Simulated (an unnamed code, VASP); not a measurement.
# Two plane-wave programs on Sr2SO

```
O S Sr
1.0
     1.99943    1.15437    6.62682
    -1.99943    1.15437    6.62682
     0.00000   -2.30874    6.62682
O S Sr
1 1 2
Direct
  0.00000 0.00000 0.00000
  0.50000 0.50000 0.50000
  0.26034 0.26034 0.26034
  0.73966 0.73966 0.73966
```

Alike in both runs: task single point; functional PBE; k mesh 6 × 6 × 6; no spin polarisation.

|  | VASP | unnamed code |
| --- | --- | --- |
| version | VASP 6.6.1 | unnamed code |
| potentials or method | VASP PAW PBE potentials, release 64 (O, S, Sr_sv) | plane waves, PAW |
| plane-wave cutoff (eV) | 520 | 420 |
| occupations | gaussian, width 0.01 eV | fixed |
| valence electrons in the cell | 32 | 32 |

|  | VASP | unnamed code | unnamed code less VASP |
| --- | --- | --- | --- |
| gap on the k mesh at the Fermi level (eV) | 2.49 | 2.51 | +0.024 |
| pressure (GPa) | -1.5 | -1.7 | -0.23 |
| rms of the force components (eV/Å) | 0.026 | 0.025 | -0.0013 |

Atom by atom the forces differ by 0.001 eV/Å (rms over components).

Cost of the runs:

|  | VASP | unnamed code |
| --- | --- | --- |
| wall time | not given | 1.9 s |
| run on | 1 core | 2 threads |
| processor | Intel Xeon 6975P-C (Granite Rapids) | Arm Neoverse V1 |
| launch command | `mpirun -np 1 vasp_std > vasp.out` | `dft run input.yaml --threads 2 --pin off --max-ram 2764MiB --backend cpu --events-out ev --progress --plain --runs-dir out` |

Each time is that of a single run on a host shared with other jobs, which can slow it. A time includes anything else that the run computed. The unnamed code was a development build.
